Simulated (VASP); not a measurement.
Crystal: Rb3LuTe4.

```
Rb Lu Te
1.0
     6.51391    0.00000    0.00000
     0.00000    6.51391    0.00000
     0.00000    0.00000    6.51391
Rb Lu Te
3 1 4
Direct
  0.00000 0.00000 0.50000
  0.00000 0.50000 0.00000
  0.50000 0.00000 0.00000
  0.50000 0.50000 0.50000
  0.00000 0.00000 0.00000
  0.50000 0.50000 0.00000
  0.50000 0.00000 0.50000
  0.00000 0.50000 0.50000
```

The cell was generated, and may not be a known phase.

- Program: VASP 6.6.1
- Task: relaxation of cell and atoms
- Functional: PBE
- Potentials or basis: VASP PAW PBE potentials, release 64 (Rb_sv, Lu, Te)
- Cutoff: 600 eV
- k mesh: 4 × 4 × 4
- Occupations: gaussian, width 0.1 eV
- Spin: no spin polarisation

At the start: pressure 5.0 GPa; volume 34.55 Å³/atom.

Question: How do energy, volume and symmetry change on relaxing?

Answer: Over 4 steps the energy falls by 81.1 meV/atom and the volume is 40.70 Å³/atom (+17.8 %); space group Pm-3m (No. 221, to 0.1 Å) before and after.

The path:
| step | energy change (eV) | largest force (eV/Å) | pressure (GPa) | volume (Å³) |
| --- | --- | --- | --- | --- |
| 1 | 0.0000 | 0.0000 | 4.96 | 276.39 |
| 2 | -0.6465 | 0.0000 | 0.35 | 321.39 |
| 3 | -0.6470 | 0.0000 | -0.22 | 328.30 |
| 4 | -0.6491 | 0.0000 | -0.03 | 325.60 |

Final structure:
```
CELL_PARAMETERS angstrom
6.87955 0.00000 0.00000
0.00000 6.87955 0.00000
0.00000 0.00000 6.87955
ATOMIC_POSITIONS crystal
Rb 0.00000 0.00000 0.50000
Rb 0.00000 0.50000 0.00000
Rb 0.50000 0.00000 0.00000
Lu 0.50000 0.50000 0.50000
Te 0.00000 0.00000 0.00000
Te 0.50000 0.50000 0.00000
Te 0.50000 0.00000 0.50000
Te 0.00000 0.50000 0.50000
```

Caveat: the volume moved by over 15 % at a fixed basis, so the end points are rough.

Timing: the PBE cell relaxation behind this (8 atoms in its input) took 17 min on one MPI rank of Intel Xeon Platinum 8259CL (Skylake/Cascade Lake). Launch command: `mpirun -np 1 vasp_std > vasp.out`. The host was shared with other jobs.
